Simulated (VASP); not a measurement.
Here is a VASP 6.6.1 calculation.

POSCAR

```
Si2Mo
1.0
   -1.6210550461      1.6210550461      3.9822230367
    1.6210550461     -1.6210550461      3.9822230367
    1.6210550461      1.6210550461     -3.9822230367
Mo Si
1 2
Direct
    0.0000000000      0.0000000000      0.0000000000
    0.6670000000      0.6670000000      0.0000000000
    0.3330000000      0.3330000000      0.0000000000
```

The input INCAR.step1:

```
SYSTEM = Si2Mo
PREC     = Accurate       ! precision mode
ENCUT    = 520            ! plane-wave cutoff, eV
ISMEAR   = -1             ! smearing method
SIGMA    = 0.05           ! smearing width, eV
LREAL    = .FALSE.        ! projectors in reciprocal space
LASPH    = .TRUE.         ! aspherical terms in the spheres
NELM     = 60             ! most SCF steps
NBANDS   = 18             ! bands
GGA      = PE             ! functional
ALGO     = Normal         ! electronic algorithm
EDIFF    = 1E-4           ! SCF threshold, eV
LWAVE    = .TRUE.         ! write WAVECAR
LCHARG   = .FALSE.        ! write CHGCAR
```

The input INCAR.step2:

```
SYSTEM = Si2Mo
PREC     = Accurate       ! precision mode
ENCUT    = 520            ! plane-wave cutoff, eV
EDIFF    = 1E-6           ! SCF threshold, eV
ISMEAR   = -1             ! smearing method
SIGMA    = 0.05           ! smearing width, eV
LREAL    = .FALSE.        ! projectors in reciprocal space
LASPH    = .TRUE.         ! aspherical terms in the spheres
NELM     = 60             ! most SCF steps
ALGO     = Normal         ! electronic algorithm
ISIF     = 2              ! what is computed and relaxed
LWAVE    = .FALSE.        ! write WAVECAR
LCHARG   = .FALSE.        ! write CHGCAR
METAGGA  = R2SCAN         ! meta-GGA
LMIXTAU  = .TRUE.       
IVDW     = 12             ! dispersion correction
VDW_S6   = 1.0          
VDW_S8   = 0.78981345   
VDW_A1   = 0.49484001   
VDW_A2   = 5.73083694   
NBANDS   = 18             ! bands
ISTART   = 1
```

Contents of KPOINTS:

```
regular mesh
0
G
  12 12 12
  0 0 0
```

Potentials or basis: VASP PAW PBE potentials, release 64 (Mo_sv, Si).

Launch:

```bash
$ cat potpaw_PBE.64/Mo_sv/POTCAR potpaw_PBE.64/Si/POTCAR > POTCAR
$ cp INCAR.step1 INCAR
$ mpirun -np 1 vasp_std > vasp.out
$ cp INCAR.step2 INCAR
$ mpirun -np 1 vasp_std > vasp.out
```

Question: Predict the dispersion energy per atom.

Answer: -0.261 eV.

Question: Estimate the largest force.

Answer: 0.417 eV/Å.

Question: Predict the pressure.

Answer: -11.9 GPa.

Question: Estimate the band gap on the k mesh.

Answer: Zero (bands 11 and 12 overlap by 1.08 eV).

Stress tensor (GPa, compression positive):
```
-10.67   0.00   0.00
  0.00 -10.67   0.00
  0.00   0.00 -14.40
```

Caveat: the cell stands under tension; the PAW data sets were made with another functional, which shifts forces and pressure a little.

Run time: the r2SCAN+D3(BJ) single point behind this (3 atoms in its input) took 4.3 min (wall time) on one MPI rank of Intel Xeon 6975P-C (Granite Rapids). The host was shared with other jobs.
